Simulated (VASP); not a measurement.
# SiMo6 (Pm-3m) in VASP: single point with PBE

Aim: the single point of SiMo6 with PBE.

All numbers are computed with VASP 6.6.1; they aren't measurements. Logs are shortened: lines on timing, memory, paths and dates and some standing lists are left out, and cuts for length are marked.

**1. The cell of the first run**

Symmetry: Pm-3m, No. 221, cubic system. The conventional cell has a = 4.907 Å, b = 4.907 Å, c = 4.907 Å, α = 90.00°, β = 90.00°, γ = 90.00°. Si (site symmetry m-3m) has 24 Mo at 3.62 Å within 4.7 Å. Within 2.7 Å of Mo (site symmetry 4mm) lie 5 Mo at 2.03 Å.

The cell was generated, and may not be a known phase.

**2. Single point, PBE**

Contents of INCAR:

```
PREC = Accurate
ENCUT = 500
EDIFF = 1E-6
ISMEAR = 0
SIGMA = 0.1
LREAL = F
LASPH = T
NELM = 120
ALGO = Normal
ISIF = 2
LWAVE = F
LCHARG = F
GGA = PE
NBANDS = 53
GGA_COMPAT = F
```

Contents of KPOINTS:

```
Automatic mesh
0
Gamma
  4 4 4
```

Contents of POSCAR:

```
SiMo6
1.0
    4.9065277000      0.0000000000      0.0000000000
    0.0000000000      4.9065277000      0.0000000000
    0.0000000000      0.0000000000      4.9065277000
Si Mo
1 6
Direct
    0.0000000000      0.0000000000      0.0000000000
    0.5000000000      0.5000000000      0.2070000000
    0.5000000000      0.5000000000      0.7930000000
    0.2070000000      0.5000000000      0.5000000000
    0.7930000000      0.5000000000      0.5000000000
    0.5000000000      0.2070000000      0.5000000000
    0.5000000000      0.7930000000      0.5000000000
```

Potentials or basis: VASP PAW PBE potentials, release 64 (Si, Mo_sv).

Started as:

```console
$ cat potpaw_PBE.64/Si/POTCAR potpaw_PBE.64/Mo_sv/POTCAR > POTCAR
$ mpirun -np 1 vasp_std > vasp.out
```

OUTCAR:

```text
PREC = Accurate
   ENCUT = 500
   EDIFF = 1E-6
   ISMEAR = 0
   LREAL = F
   LASPH = T
   NELM = 120
   ISIF = 2
   GGA = PE

 ion  position               nearest neighbor table
   1  0.000  0.000  0.000-
   2  0.500  0.500  0.207-   3 2.03   4 2.03   5 2.03   6 2.03   7 2.03   3 2.88
   3  0.500  0.500  0.793-   2 2.03   4 2.03   5 2.03   6 2.03   7 2.03   2 2.88
   4  0.207  0.500  0.500-   5 2.03   3 2.03   2 2.03   6 2.03   7 2.03   5 2.88
   5  0.793  0.500  0.500-   4 2.03   3 2.03   2 2.03   6 2.03   7 2.03   4 2.88
   6  0.500  0.207  0.500-   7 2.03   3 2.03   4 2.03   5 2.03   2 2.03   7 2.88
   7  0.500  0.793  0.500-   6 2.03   3 2.03   4 2.03   5 2.03   2 2.03   6 2.88

  LATTYP: Found a simple cubic cell.
 ALAT       =     4.9065277000

  Lattice vectors:

 A1 = (   4.9065277000,   0.0000000000,   0.0000000000)
 A2 = (   0.0000000000,   4.9065277000,   0.0000000000)
 A3 = (   0.0000000000,   0.0000000000,   4.9065277000)

Analysis of symmetry for initial positions (statically):
=====================================================================
 Subroutine PRICEL returns:
 Original cell was already a primitive cell.

 Routine SETGRP: Setting up the symmetry group for a
 simple cubic supercell.

 Subroutine GETGRP returns: Found 48 space group operations
 (whereof 48 operations were pure point group operations)
 out of a pool of 48 trial point group operations.

The static configuration has the point symmetry O_h .

Analysis of symmetry for dynamics (positions and initial velocities):
=====================================================================
 Subroutine PRICEL returns:
 Original cell was already a primitive cell.

 Routine SETGRP: Setting up the symmetry group for a
 simple cubic supercell.

 Subroutine GETGRP returns: Found 48 space group operations
 (whereof 48 operations were pure point group operations)
 out of a pool of 48 trial point group operations.

The dynamic configuration has the point symmetry O_h .

 Subroutine INISYM returns: Found 48 space group operations
 (whereof 48 operations are pure point group operations),
 and found     1 'primitive' translations

----------------------------------------------------------------------------------------

                                     Primitive cell

  volume of cell :     118.1198

  direct lattice vectors                    reciprocal lattice vectors
     4.906527700  0.000000000  0.000000000     0.203810120  0.000000000  0.000000000
     0.000000000  4.906527700  0.000000000     0.000000000  0.203810120  0.000000000
     0.000000000  0.000000000  4.906527700     0.000000000  0.000000000  0.203810120

  length of vectors
     4.906527700  4.906527700  4.906527700     0.203810120  0.203810120  0.203810120

  position of ions in fractional coordinates (direct lattice)
     0.000000000  0.000000000  0.000000000
     0.500000000  0.500000000  0.207000000
     0.500000000  0.500000000  0.793000000
     0.207000000  0.500000000  0.500000000
     0.793000000  0.500000000  0.500000000
     0.500000000  0.207000000  0.500000000
     0.500000000  0.793000000  0.500000000

  ion indices of the primitive-cell ions
   primitive index   ion index
                 1           1
                 2           2
                 3           3
                 4           4
                 5           5
                 6           6
                 7           7

----------------------------------------------------------------------------------------

 KPOINTS: Automatic mesh

Automatic generation of k-mesh.
 Grid dimensions read from file:
 generate k-points for:    4    4    4

 Generating k-lattice:

  Cartesian coordinates                     Fractional coordinates (reciprocal lattice)
     0.050952530  0.000000000  0.000000000     0.250000000  0.000000000  0.000000000
     0.000000000  0.050952530  0.000000000     0.000000000  0.250000000  0.000000000
     0.000000000  0.000000000  0.050952530     0.000000000  0.000000000  0.250000000

  Length of vectors
     0.050952530  0.050952530  0.050952530

  Shift w.r.t. Gamma in fractional coordinates (k-lattice)
     0.000000000  0.000000000  0.000000000

 Subroutine IBZKPT returns following result:
 ===========================================

 Found     10 irreducible k-points:

 Following reciprocal coordinates:
            Coordinates               Weight
  0.000000  0.000000  0.000000      1.000000
  0.250000  0.000000  0.000000      6.000000
  0.500000  0.000000  0.000000      3.000000
  0.250000  0.250000  0.000000     12.000000
  0.500000  0.250000  0.000000     12.000000
  0.500000  0.500000  0.000000      3.000000
  0.250000  0.250000  0.250000      8.000000
  0.500000  0.250000  0.250000     12.000000
  0.500000  0.500000  0.250000      6.000000
  0.500000  0.500000  0.500000      1.000000
   k-points           NKPTS =     10   k-points in BZ     NKDIM =     10   number of bands    NBANDS=     53
   number of dos      NEDOS =    301   number of ions     NIONS =      7
   total plane-waves  NPLWV =  46656
   dimension x,y,z NGX =    36 NGY =   36 NGZ =   36
   dimension x,y,z NGXF=    72 NGYF=   72 NGZF=   72
   ions per type =               1   6
   NGX,Y,Z   is equivalent  to a cutoff of  12.20, 12.20, 12.20 a.u.
   NGXF,Y,Z  is equivalent  to a cutoff of  24.40, 24.40, 24.40 a.u.
 SYSTEM =  unknown system
   PREC   = accura    normal or accurate (medium, high low for compatibility)
   ISTART =      0    job   : 0-new  1-cont  2-samecut
   ICHARG =      2    charge: 1-file 2-atom 10-const
   ISPIN  =      1    spin polarized calculation?
   LNONCOLLINEAR =      F non collinear calculations
   LSORBIT =      F    spin-orbit coupling
   LASPH  =      T    aspherical Exc in radial PAW
   ENCUT  =  500.0 eV  36.75 Ry    6.06 a.u.   8.95  8.95  8.95*2*pi/ulx,y,z
   NELM   =    120;   NELMIN=  2; NELMDL= -5     # of ELM steps
   EDIFF  = 0.1E-05   stopping-criterion for ELM
   LREAL  =      F    real-space projection
   EDIFFG = 0.1E-04   stopping-criterion for IOM
   NSW    =      0    number of steps for IOM
   IBRION =     -1    ionic relax: 0-MD 1-quasi-New 2-CG
   NFREE  =      0    steps in history (QN), initial steepest desc. (CG)
   ISIF   =      2    stress and relaxation
   ISYM   =      2    0-nonsym 1-usesym 2-fastsym
   POTIM  = 0.5000    time-step for ionic-motion
   TEBEG  =    0.0;   TEEND  =   0.0 temperature during run
   PSTRESS=    0.0 pullay stress
   NELECT =      88.0000    total number of electrons
   NUPDOWN=      -1.0000    fix difference up-down
   EMIN   =  10.00;   EMAX   =-10.00  energy-range for DOS
   EFERMI =   0.00;   METHOD = LEGACY
   ISMEAR =     0;   SIGMA  =   0.10  broadening in eV -4-tet -1-fermi 0-gaus
   EFERMI_NEDOS =   21; number of points for ismear=-14 and -15
   IALGO  =     38    algorithm
   IMIX   =      4    mixing-type and parameters
     AMIX     =   0.40;   BMIX     =  1.00
     AMIX_MAG =   1.60;   BMIX_MAG =  1.00
  volume/ion in A,a.u.               =      16.87       113.87
  Fermi-wavevector in a.u.,A,eV,Ry     =   1.484094  2.804531 29.967316  2.202536
  Thomas-Fermi vector in A             =   2.597674
   LORBIT       =      0    0 simple, 1 ext, 2 COOP (PROOUT), +10 PAW based schemes
   GGA     = PE    functional components
   LHFCALC =     F    Hartree Fock is set to
   AEXX    =    0.0000 exact exchange contribution
   IVDW    =     0    specifies the selected vdW correction
   LEPSILON=     F    determine dielectric tensor
   LRPA    =     F    only Hartree local field effects (RPA)
 non-spin polarized calculation
 Gauss-broadening in eV      SIGMA  =   0.10
  energy-cutoff  :      500.00
  volume of cell :      118.12
 maximum number of plane-waves:      3016
 NGX is ok and might be reduce to    36

 number of electron      87.9999974 magnetization

 Free energy of the ion-electron system (eV)
  ---------------------------------------------------
  ext. energy  EPLUGINS =         0.00000000
  ---------------------------------------------------
  free energy    TOTEN  =       -20.26427717 eV

  energy without entropy =      -20.22810313  energy(sigma->0) =      -20.24619015

 E-fermi :  10.0850     XC(G=0): -11.7420

 val. band max:       10.0430060308   @ k =   0.2500   0.2500   0.0000
 cond. band min:      10.1345779844   @ k =   0.0000   0.0000   0.0000
 fundamental gap:      0.0915719535
 Fermi energy:        10.0849621885

 k-point     1 :       0.0000    0.0000    0.0000
  band No.  band energies     occupation
      1     -53.3901      2.00000
      2     -50.3654      2.00000
      3     -50.3654      2.00000
      4     -50.3654      2.00000
      5     -50.1356      2.00000
      6     -50.1356      2.00000
[... 45 lines left out ...]
     52      12.5056      0.00000
     53      12.5056      0.00000

 k-point     2 :       0.2500    0.0000    0.0000
  band No.  band energies     occupation
      1     -53.3116      2.00000
      2     -50.9265      2.00000
      3     -50.3653      2.00000
      4     -50.3653      2.00000
      5     -50.1356      2.00000
      6     -49.6390      2.00000
[... 45 lines left out ...]
     52      12.9723      0.00000
     53      13.8538      0.00000

 k-point     3 :       0.5000    0.0000    0.0000
  band No.  band energies     occupation
      1     -53.2208      2.00000
      2     -51.2397      2.00000
      3     -50.3651      2.00000
      4     -50.3651      2.00000
      5     -50.1356      2.00000
      6     -49.4026      2.00000
[... 45 lines left out ...]
     52      13.9618      0.00000
     53      13.9695      0.00000

 k-point     4 :       0.2500    0.2500    0.0000
  band No.  band energies     occupation
      1     -53.2284      2.00000
      2     -50.9692      2.00000
      3     -50.8635      2.00000
      4     -50.3651      2.00000
      5     -49.8607      2.00000
      6     -49.4407      2.00000
[... 45 lines left out ...]
     52      13.3917      0.00000
     53      14.2868      0.00000

 k-point     5 :       0.5000    0.2500    0.0000
  band No.  band energies     occupation
      1     -53.1309      2.00000
      2     -51.2396      2.00000
      3     -50.9110      2.00000
      4     -50.3650      2.00000
      5     -49.8219      2.00000
      6     -49.2433      2.00000
[... 45 lines left out ...]
     52      14.1136      0.00000
     53      14.6381      0.00000

 k-point     6 :       0.5000    0.5000    0.0000
  band No.  band energies     occupation
      1     -53.0235      2.00000
      2     -51.2395      2.00000
      3     -51.2395      2.00000
      4     -50.3649      2.00000
      5     -49.7499      2.00000
      6     -49.0769      2.00000
[... 45 lines left out ...]
     52      14.4335      0.00000
     53      14.4335      0.00000

 k-point     7 :       0.2500    0.2500    0.2500
  band No.  band energies     occupation
      1     -53.1397      2.00000
      2     -50.9691      2.00000
      3     -50.9691      2.00000
      4     -50.7511      2.00000
      5     -49.4406      2.00000
      6     -49.4406      2.00000
[... 45 lines left out ...]
     52      13.9380      0.00000
     53      13.9380      0.00000

 k-point     8 :       0.5000    0.2500    0.2500
  band No.  band energies     occupation
      1     -53.0342      2.00000
      2     -51.2395      2.00000
      3     -50.9690      2.00000
      4     -50.8065      2.00000
      5     -49.4406      2.00000
      6     -49.2031      2.00000
[... 45 lines left out ...]
     52      13.4681      0.00000
     53      13.8549      0.00000

 k-point     9 :       0.5000    0.5000    0.2500
  band No.  band energies     occupation
      1     -52.9165      2.00000
      2     -51.2394      2.00000
      3     -51.2394      2.00000
      4     -50.8770      2.00000
      5     -49.3248      2.00000
      6     -49.0769      2.00000
[... 45 lines left out ...]
     52      13.2800      0.00000
     53      13.3493      0.00000

 k-point    10 :       0.5000    0.5000    0.5000
  band No.  band energies     occupation
      1     -52.7819      2.00000
      2     -51.2393      2.00000
      3     -51.2393      2.00000
      4     -51.2393      2.00000
      5     -49.0769      2.00000
      6     -49.0769      2.00000
[... 45 lines left out ...]
     52      12.6166      0.00000
     53      13.6036      0.00000

------------------------ aborting loop because EDIFF is reached ----------------------------------------

  FORCE on cell =-STRESS in cart. coord.  units (eV):
  Direction    XX          YY          ZZ          XY          YZ          ZX
  --------------------------------------------------------------------------------------
  -------------------------------------------------------------------------------------
  Total      125.7029128    125.7029128    125.7029128     -0.0000000      0.0000000      0.0000000
  in kB     1705.0344517   1705.0344517   1705.0344517     -0.0000000      0.0000000      0.0000000
  external PRESSURE =    1705.0344517 kB  Pullay stress =       0.0000000 kB

 VOLUME and BASIS-vectors are now :
 -----------------------------------------------------------------------------
  energy-cutoff  :      500.00
  volume of cell :      118.12
      direct lattice vectors                 reciprocal lattice vectors
     4.906527700  0.000000000  0.000000000     0.203810120  0.000000000  0.000000000
     0.000000000  4.906527700  0.000000000     0.000000000  0.203810120  0.000000000
     0.000000000  0.000000000  4.906527700     0.000000000  0.000000000  0.203810120

 POSITION                                       TOTAL-FORCE (eV/Angst)
 -----------------------------------------------------------------------------------
      0.00000      0.00000      0.00000         0.000000      0.000000      0.000000
      2.45326      2.45326      1.01565        -0.000000     -0.000000    -25.953207
      2.45326      2.45326      3.89088         0.000000      0.000000     25.953207
      1.01565      2.45326      2.45326       -25.953207     -0.000000      0.000000
      3.89088      2.45326      2.45326        25.953207      0.000000     -0.000000
      2.45326      1.01565      2.45326         0.000000    -25.953207      0.000000
      2.45326      3.89088      2.45326        -0.000000     25.953207     -0.000000
 -----------------------------------------------------------------------------------
    total drift:                                0.000000      0.000000     -0.000000

  FREE ENERGIE OF THE ION-ELECTRON SYSTEM (eV)
  ---------------------------------------------------
  free  energy   TOTEN  =       -20.2642771663 eV

  energy  without entropy=      -20.2281031271  energy(sigma->0) =      -20.24619015
```

It took 54 s on 1 thread of Intel Xeon 8481C, shared host; peak memory 0.22 GiB.

Results:

* Free energy: -20.2643 eV
* Pressure: 170.5 GPa
* Largest force: 25.953 eV/Å
* Band gap on the k mesh: zero (bands 44 and 45 overlap by 1.17 eV)

Forces in eV/Å, atoms in the order of the input:
```
Si    0.000   0.000   0.000
Mo    0.000   0.000 -25.953
Mo    0.000   0.000  25.953
Mo  -25.953   0.000   0.000
Mo   25.953   0.000   0.000
Mo    0.000 -25.953   0.000
Mo    0.000  25.953   0.000
```

Caveat: atoms lie so close that the PAW spheres overlap strongly, which falsifies energies and pressures; the cell stands under pressure; forces of over 1 eV/Å act on the atoms, so gaps and moduli don't describe the material at rest.

The gap in the log of VASP goes by the Fermi energy; the results here count the filled bands.